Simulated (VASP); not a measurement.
Wanted: the native input for a VASP 6.6.1 run.

| Quantity | Value |
| --- | --- |
| Task | single point |
| Functional | HF |
| Potentials or basis | VASP PAW PBE potentials, release 64 (Ga_d, N) |
| Cutoff | 520 eV |
| k mesh | 3 × 3 × 3 |
| Occupations | gaussian, width 0.01 eV |
| Spin | no spin polarisation |
| Dipole correction | no |
| Grid for exact exchange (PRECFOCK) | Normal |
| Further INCAR settings | ALGO = Normal; EDIFF = 1e-06; NBANDS = 16 |
| Share of exact exchange | 1 |

Crystal: GaN.

```
CELL_PARAMETERS angstrom
0.00000 2.23000 2.23000
2.23000 0.00000 2.23000
2.23000 2.23000 0.00000
ATOMIC_POSITIONS crystal
Ga 0.00000 0.00000 0.00000
N 0.27200 0.25000 0.23600
```

These files were run (other wordings do the same):

POSCAR

```
GaN
1.0
    0.0000000000      2.2300000000      2.2300000000
    2.2300000000      0.0000000000      2.2300000000
    2.2300000000      2.2300000000      0.0000000000
Ga N
1 1
Direct
    0.0000000000      0.0000000000      0.0000000000
    0.2720000000      0.2500000000      0.2360000000
```

INCAR.step1

```
SYSTEM = GaN
PREC = Accurate ; ENCUT = 520
EDIFF = 1E-5 ; ISMEAR = 0
SIGMA = 0.01 ; LREAL = .False.
LASPH = .True. ; NELM = 120
ALGO = Normal ; ISIF = 2
LWAVE = .True. ; LCHARG = .False.
GGA = PE ; NBANDS = 16
GGA_COMPAT = .False.
```

INCAR.step2

```
SYSTEM = GaN
PREC = Accurate ; ENCUT = 520
EDIFF = 1E-6 ; ISMEAR = 0
SIGMA = 0.01 ; LREAL = .False.
LASPH = .True. ; NELM = 120
ALGO = Normal ; ISIF = 2
LWAVE = .False. ; LCHARG = .False.
GGA = PE ; LHFCALC = .True.
AEXX = 1.0 ; ALDAC = 0.0
AGGAC = 0.0 ; PRECFOCK = Normal
ISTART = 1 ; NBANDS = 16
GGA_COMPAT = .False.
```

KPOINTS

```
regular mesh
0
Gamma
  3 3 3
  0 0 0
```

Potentials or basis: VASP PAW PBE potentials, release 64 (Ga_d, N).

Command:

```bash
$ cat potpaw_PBE.64/Ga_d/POTCAR potpaw_PBE.64/N/POTCAR > POTCAR
$ cp INCAR.step1 INCAR
$ mpirun -np 1 vasp_std > vasp.out
$ cp INCAR.step2 INCAR
$ mpirun -np 1 vasp_std > vasp.out
```

It gave:

- Pressure: 7.5 GPa
- Largest force: 1.042 eV/Å
- Band gap on the k mesh: 11.36 eV

Caveat: the k points lie up to 0.81 Å⁻¹ apart; the PAW data sets were made with another functional, which shifts forces and pressure a little.

Run time: 9.4 min on 1 thread of AMD EPYC 7571, with other jobs on the host, peak memory 0.12 GiB.
